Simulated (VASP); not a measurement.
## GaSb: single point with PBE+D3(BJ)

GaSb, a slab with vacuum:

```
Ga Sb
1.0
     4.34917    0.00000    0.00000
    -2.17458    3.76649    0.00000
     0.00000    0.00000   18.91029
Ga Sb
2 2
Direct
  0.33333 0.66667 0.27525
  0.33333 0.66667 0.51349
  0.66667 0.33333 0.23797
  0.66667 0.33333 0.47620
```

| Item | Value |
| --- | --- |
| Program | VASP 6.6.1 |
| Task | single point |
| Functional | PBE |
| Dispersion | D3(BJ) |
| Potentials or basis | VASP PAW PBE potentials, release 64 (Ga_d, Sb) |
| Cutoff | 400 eV |
| k mesh | 6 × 6 × 1 |
| Occupations | gaussian, width 0.05 eV |
| Spin | no spin polarisation |

```json
{
 "Largest force": "0.084 eV/Å",
 "Band gap on the k mesh": "0.27 eV (least direct gap 0.30 eV)",
 "Dispersion energy per atom": "-0.191 eV"
}
```

Forces in eV/Å, atoms in the order of the input:
```
Ga   0.000  0.000  0.060
Ga   0.000  0.000  0.084
Sb   0.000  0.000 -0.073
Sb   0.000  0.000 -0.071
```

Levels at points of the mesh, in eV from the valence-band top:
```csv
k point,band 16,band 17,band 18,band 19,band 20,band 21
"(0.00, 0.00, 0.00)",-0.66,-0.24,-0.24,0.27,0.66,2.28
"(0.50, 0.00, 0.00)",-1.58,-1.50,-0.59,0.42,1.11,1.70
```

It took 73 s on 1 thread of Intel(R) Xeon(R) Processor (Emerald Rapids), on a shared host, peak memory 0.3 GiB.

Caveat: semilocal functionals underestimate gaps, and a narrow one can read as zero; spin-orbit coupling is left out, which moves the levels of the heavy elements.
